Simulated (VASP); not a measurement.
# Si (Cm) in VASP: further runs

Si is run at these levels: PBE; tasks: single point.

Program: VASP 6.6.1. These are calculated values, not measurements. Logs are shortened: lines on timing, memory, paths and dates and some standing lists are left out, and cuts for length are marked.

## 1. The cell of the first run

The structure is monoclinic, space group Cm (No. 8). The conventional cell has a = 6.636 Å, b = 3.831 Å, c = 6.333 Å, α = 90.00°, β = 90.00°, γ = 90.00°. Si (site symmetry m) has 4 Si at 2.23 to 2.64 Å within 2.9 Å. Si (site symmetry m) has 4 Si at 2.35 to 2.37 Å within 3.1 Å. Si (site symmetry m) has 4 Si at 2.35 to 2.39 Å within 3.1 Å. Si (site symmetry m) has 4 Si at 2.23 to 2.64 Å within 2.9 Å.

## 2. Single point, PBE (atom 1 (Si) moved by (-0.300, +0.000) A along y and z)

INCAR reads:

```
SYSTEM = Si
ALGO = Normal ; EDIFF = 1E-7
ENCUT = 520 ; GGA = PE
ISIF = 2 ; ISMEAR = 0
LASPH = .TRUE. ; LCHARG = .TRUE.
LELF = .TRUE. ; LREAL = .FALSE.
LVHAR = .TRUE. ; LWAVE = .FALSE.
NBANDS = 16 ; NELM = 80
PREC = Accurate ; SIGMA = 0.05
```

KPOINTS reads:

```
k-points
0
G
  12 12 6
  0 0 0
```

POSCAR reads:

```
Si
1.0
    3.8313174605      0.0000000000      0.0000000000
   -1.9156587303      3.3180182508      0.0000000000
    0.0000000000      0.0000000000      6.3326220002
Si
4
Direct
    0.2881256254      0.5762512508      0.0630095000
    0.6666666667      0.3333333333      0.5630095000
    0.3333333333      0.6666666667      0.4369905000
    0.6666666667      0.3333333333      0.9369905000
```

Potentials or basis: VASP PAW PBE potentials, release 64 (Si).

Started as:

```sh
> cat potpaw_PBE.64/Si/POTCAR > POTCAR
> mpirun -np 1 vasp_std > vasp.out
```

OUTCAR:

```text
SYSTEM = Si
   EDIFF = 1E-7
   ENCUT = 520
   GGA = PE
   ISIF = 2
   ISMEAR = 0
   LASPH = .TRUE.
   LREAL = .FALSE.
   NELM = 80
   PREC = Accurate

 ion  position               nearest neighbor table
   1  0.288  0.576  0.063-   4 2.23   4 2.23   3 2.39   4 2.64
   2  0.667  0.333  0.563-   3 2.35   3 2.35   3 2.35   4 2.37
   3  0.333  0.667  0.437-   2 2.35   2 2.35   2 2.35   1 2.39
   4  0.667  0.333  0.937-   1 2.23   1 2.23   2 2.37   1 2.64

  LATTYP: Found a hexagonal cell.
 ALAT       =     3.8313174605
 C/A-ratio  =     1.6528575524

  Lattice vectors:

 A1 = (   3.8313174605,   0.0000000000,   0.0000000000)
 A2 = (  -1.9156587303,   3.3180182508,   0.0000000000)
 A3 = (   0.0000000000,   0.0000000000,   6.3326220002)

Analysis of symmetry for initial positions (statically):
=====================================================================
 Subroutine PRICEL returns:
 Original cell was already a primitive cell.

 Routine SETGRP: Setting up the symmetry group for a
 hexagonal supercell.

 Subroutine GETGRP returns: Found  2 space group operations
 (whereof  2 operations were pure point group operations)
 out of a pool of 24 trial point group operations.

The static configuration has the point symmetry C_1h.

Analysis of symmetry for dynamics (positions and initial velocities):
=====================================================================
 Subroutine PRICEL returns:
 Original cell was already a primitive cell.

 Routine SETGRP: Setting up the symmetry group for a
 hexagonal supercell.

 Subroutine GETGRP returns: Found  2 space group operations
 (whereof  2 operations were pure point group operations)
 out of a pool of 24 trial point group operations.

The dynamic configuration has the point symmetry C_1h.

 Subroutine INISYM returns: Found  2 space group operations
 (whereof  2 operations are pure point group operations),
 and found     1 'primitive' translations

----------------------------------------------------------------------------------------

                                     Primitive cell

  volume of cell :      80.5027

  direct lattice vectors                    reciprocal lattice vectors
     3.831317461  0.000000000  0.000000000     0.261006823  0.150692360  0.000000000
    -1.915658730  3.318018251  0.000000000     0.000000000  0.301384720  0.000000000
     0.000000000  0.000000000  6.332622000     0.000000000  0.000000000  0.157912473

  length of vectors
     3.831317461  3.831317461  6.332622000     0.301384720  0.301384720  0.157912473

  position of ions in fractional coordinates (direct lattice)
     0.288125625  0.576251251  0.063009500
     0.666666667  0.333333333  0.563009500
     0.333333333  0.666666667  0.436990500
     0.666666667  0.333333333  0.936990500

  ion indices of the primitive-cell ions
   primitive index   ion index
                 1           1
                 2           2
                 3           3
                 4           4

----------------------------------------------------------------------------------------

 KPOINTS: k-points

Automatic generation of k-mesh.
 Grid dimensions read from file:
 generate k-points for:   12   12    6

 Generating k-lattice:

  Cartesian coordinates                     Fractional coordinates (reciprocal lattice)
     0.021750569  0.012557697  0.000000000     0.083333333  0.000000000  0.000000000
     0.000000000  0.025115393  0.000000000     0.000000000  0.083333333  0.000000000
     0.000000000  0.000000000  0.026318745     0.000000000  0.000000000  0.166666667

  Length of vectors
     0.025115393  0.025115393  0.026318745

  Shift w.r.t. Gamma in fractional coordinates (k-lattice)
     0.000000000  0.000000000  0.000000000

 Subroutine IBZKPT returns following result:
 ===========================================

 Found    242 irreducible k-points:

 Following reciprocal coordinates:
            Coordinates               Weight
  0.000000  0.000000  0.000000      1.000000
  0.083333  0.000000  0.000000      4.000000
  0.000000  0.083333  0.000000      2.000000
  0.166667  0.000000  0.000000      4.000000
  0.000000  0.166667  0.000000      2.000000
  0.250000  0.000000  0.000000      4.000000
[... 16 lines left out ...]
 -0.083333  0.416667  0.000000      4.000000
 -0.416667  0.333333  0.000000      4.000000
 [... further k-points ...]
   k-points           NKPTS =    242   k-points in BZ     NKDIM =    242   number of bands    NBANDS=     16
   number of dos      NEDOS =    301   number of ions     NIONS =      4
   total plane-waves  NPLWV =  37632
   dimension x,y,z NGX =    28 NGY =   28 NGZ =   48
   dimension x,y,z NGXF=    56 NGYF=   56 NGZF=   96
   ions per type =               4
   NGX,Y,Z   is equivalent  to a cutoff of  12.15, 12.15, 12.60 a.u.
   NGXF,Y,Z  is equivalent  to a cutoff of  24.30, 24.30, 25.20 a.u.
 SYSTEM =  Si
   PREC   = accura    normal or accurate (medium, high low for compatibility)
   ISTART =      0    job   : 0-new  1-cont  2-samecut
   ICHARG =      2    charge: 1-file 2-atom 10-const
   ISPIN  =      1    spin polarized calculation?
   LNONCOLLINEAR =      F non collinear calculations
   LSORBIT =      F    spin-orbit coupling
   LASPH  =      T    aspherical Exc in radial PAW
   ENCUT  =  520.0 eV  38.22 Ry    6.18 a.u.   7.12  7.12 11.77*2*pi/ulx,y,z
   NELM   =     80;   NELMIN=  2; NELMDL= -5     # of ELM steps
   EDIFF  = 0.1E-06   stopping-criterion for ELM
   LREAL  =      F    real-space projection
   EDIFFG = 0.1E-05   stopping-criterion for IOM
   NSW    =      0    number of steps for IOM
   IBRION =     -1    ionic relax: 0-MD 1-quasi-New 2-CG
   NFREE  =      0    steps in history (QN), initial steepest desc. (CG)
   ISIF   =      2    stress and relaxation
   ISYM   =      2    0-nonsym 1-usesym 2-fastsym
   POTIM  = 0.5000    time-step for ionic-motion
   TEBEG  =    0.0;   TEEND  =   0.0 temperature during run
   PSTRESS=    0.0 pullay stress
   NELECT =      16.0000    total number of electrons
   NUPDOWN=      -1.0000    fix difference up-down
   EMIN   =  10.00;   EMAX   =-10.00  energy-range for DOS
   EFERMI =   0.00;   METHOD = LEGACY
   ISMEAR =     0;   SIGMA  =   0.05  broadening in eV -4-tet -1-fermi 0-gaus
   EFERMI_NEDOS =   21; number of points for ismear=-14 and -15
   IALGO  =     38    algorithm
   IMIX   =      4    mixing-type and parameters
     AMIX     =   0.40;   BMIX     =  1.00
     AMIX_MAG =   1.60;   BMIX_MAG =  1.00
  volume/ion in A,a.u.               =      20.13       135.81
  Fermi-wavevector in a.u.,A,eV,Ry     =   0.955384  1.805414 12.418837  0.912759
  Thomas-Fermi vector in A             =   2.084217
   LORBIT       =      0    0 simple, 1 ext, 2 COOP (PROOUT), +10 PAW based schemes
   GGA     = PE    functional components
   LHFCALC =     F    Hartree Fock is set to
   AEXX    =    0.0000 exact exchange contribution
   IVDW    =     0    specifies the selected vdW correction
   LEPSILON=     F    determine dielectric tensor
   LRPA    =     F    only Hartree local field effects (RPA)
 non-spin polarized calculation
 Gauss-broadening in eV      SIGMA  =   0.05
  energy-cutoff  :      520.00
  volume of cell :       80.50
 maximum number of plane-waves:      2208
   NGX = 15   NGY = 15   NGZ = 23

 number of electron      16.0000000 magnetization

 Free energy of the ion-electron system (eV)
  ---------------------------------------------------
  ext. energy  EPLUGINS =         0.00000000
  ---------------------------------------------------
  free energy    TOTEN  =       -21.19284620 eV

  energy without entropy =      -21.19251591  energy(sigma->0) =      -21.19268106

 E-fermi :   6.3942     XC(G=0):  -9.3958

 val. band max:        6.3937661162   @ k =   0.0000  -0.4167   0.3333
 cond. band min:       6.4238789451   @ k =   0.0000  -0.3333   0.1667
 fundamental gap:      0.0301128289
 Fermi energy:         6.3942320401

 k-point     1 :       0.0000    0.0000    0.0000
  band No.  band energies     occupation
      1      -6.2077      2.00000
      2      -3.9529      2.00000
      3      -1.1815      2.00000
      4       3.9080      2.00000
      5       4.8662      2.00000
      6       5.5735      2.00000
[... 8 lines left out ...]
     15      10.7409      0.00000
     16      11.6634      0.00000

 k-point     2 :       0.0833    0.0000    0.0000
  band No.  band energies     occupation
      1      -6.1260      2.00000
      2      -3.8702      2.00000
      3      -1.1387      2.00000
      4       3.3955      2.00000
      5       4.5387      2.00000
      6       5.1421      2.00000
[... 8 lines left out ...]
     15      10.8289      0.00000
     16      11.2886      0.00000

 k-point     3 :       0.0000    0.0833    0.0000
  band No.  band energies     occupation
      1      -6.1303      2.00000
      2      -3.8749      2.00000
      3      -1.1352      2.00000
      4       3.7925      2.00000
      5       4.1060      2.00000
      6       5.4210      2.00000
[... 8 lines left out ...]
     15      10.9726      0.00000
     16      11.6147      0.00000

 k-point     4 :       0.1667    0.0000    0.0000
  band No.  band energies     occupation
      1      -5.8824      2.00000
      2      -3.6234      2.00000
      3      -1.0411      2.00000
      4       2.3541      2.00000
      5       3.7471      2.00000
      6       4.3536      2.00000
[... 8 lines left out ...]
     15      11.1457      0.00000
     16      11.6293      0.00000
[... 324 lines left out ...]
 k-point    22 :       0.3333    0.0833    0.0000
  band No.  band energies     occupation
      1      -4.5993      2.00000
      2      -2.3520      2.00000
      3      -1.6937      2.00000
      4       0.8260      2.00000
      5       1.2022      2.00000
      6       2.8481      2.00000
[... 8 lines left out ...]
     15      12.4006      0.00000
     16      12.8233      0.00000

 k-point    23 :      -0.0833    0.4167    0.0000
  band No.  band energies     occupation
      1      -4.7417      2.00000
      2      -2.4815      2.00000
      3      -1.3483      2.00000
      4       1.0041      2.00000
      5       1.6181      2.00000
      6       2.4203      2.00000
[... 8 lines left out ...]
     15      12.8786      0.00000
     16      13.2260      0.00000

 k-point    24 :      -0.4167    0.3333    0.0000
  band No.  band energies     occupation
      1      -4.5564      2.00000
      2      -2.2834      2.00000
      3      -1.8323      2.00000
      4       0.7147      2.00000
      5       1.2330      2.00000
      6       2.8425      2.00000
[... 8 lines left out ...]
     15      12.4433      0.00000
     16      12.9701      0.00000

 [... further k-points ...]

------------------------ aborting loop because EDIFF is reached ----------------------------------------

  FORCE on cell =-STRESS in cart. coord.  units (eV):
  Direction    XX          YY          ZZ          XY          YZ          ZX
  --------------------------------------------------------------------------------------
  -------------------------------------------------------------------------------------
  Total        3.8881928     -0.7554545      0.6072860      0.0000000      1.2046490     -0.0000000
  in kB       77.3834173    -15.0351726     12.0862995      0.0000000     23.9751113     -0.0000000
  external PRESSURE =      24.8115147 kB  Pullay stress =       0.0000000 kB

 VOLUME and BASIS-vectors are now :
 -----------------------------------------------------------------------------
  energy-cutoff  :      520.00
  volume of cell :       80.50
      direct lattice vectors                 reciprocal lattice vectors
     3.831317461  0.000000000  0.000000000     0.261006823  0.150692360  0.000000000
    -1.915658730  3.318018251  0.000000000     0.000000000  0.301384720  0.000000000
     0.000000000  0.000000000  6.332622000     0.000000000  0.000000000  0.157912473

 POSITION                                       TOTAL-FORCE (eV/Angst)
 -----------------------------------------------------------------------------------
     -0.00000      1.91201      0.39902        -0.000000      2.612304      0.772944
      1.91566      1.10601      3.56533        -0.000000      0.050726      0.009919
     -0.00000      2.21201      2.76730         0.000000     -0.222524     -0.129410
      1.91566      1.10601      5.93361         0.000000     -2.440505     -0.653454
 -----------------------------------------------------------------------------------
    total drift:                                0.000000     -0.000036      0.000011

  FREE ENERGIE OF THE ION-ELECTRON SYSTEM (eV)
  ---------------------------------------------------
  free  energy   TOTEN  =       -21.1928462031 eV

  energy  without entropy=      -21.1925159075  energy(sigma->0) =      -21.19268106
```

Run time: 5.3 min. Hardware: 1 thread of Intel Xeon 8259CL, shared host; peak memory 0.34 GiB.

Results:

| Item | Value |
| --- | --- |
| Free energy | -21.1928 eV |
| Pressure | 2.5 GPa |
| Largest force | 2.724 eV/Å |
| Band gap on the k mesh | zero (bands 8 and 9 overlap by 0.63 eV) |

Forces in eV/Å, atoms in the order of the input:
```
Si   0.000  2.612  0.773
Si   0.000  0.051  0.010
Si   0.000 -0.223 -0.129
Si   0.000 -2.441 -0.653
```

Stress tensor (GPa, compression positive):
```
 7.74  0.00  0.00
 0.00 -1.50  2.40
 0.00  2.40  1.21
```

Caveat: the cell differs from its parent crystal (atom 1 (Si) moved by (-0.300, +0.000) A along y and z); semilocal functionals underestimate gaps, so a narrow gap can read as zero; forces of over 1 eV/Å act on the atoms, so gaps and moduli don't describe the material at rest.

(Part 1 of 2 ends here.)
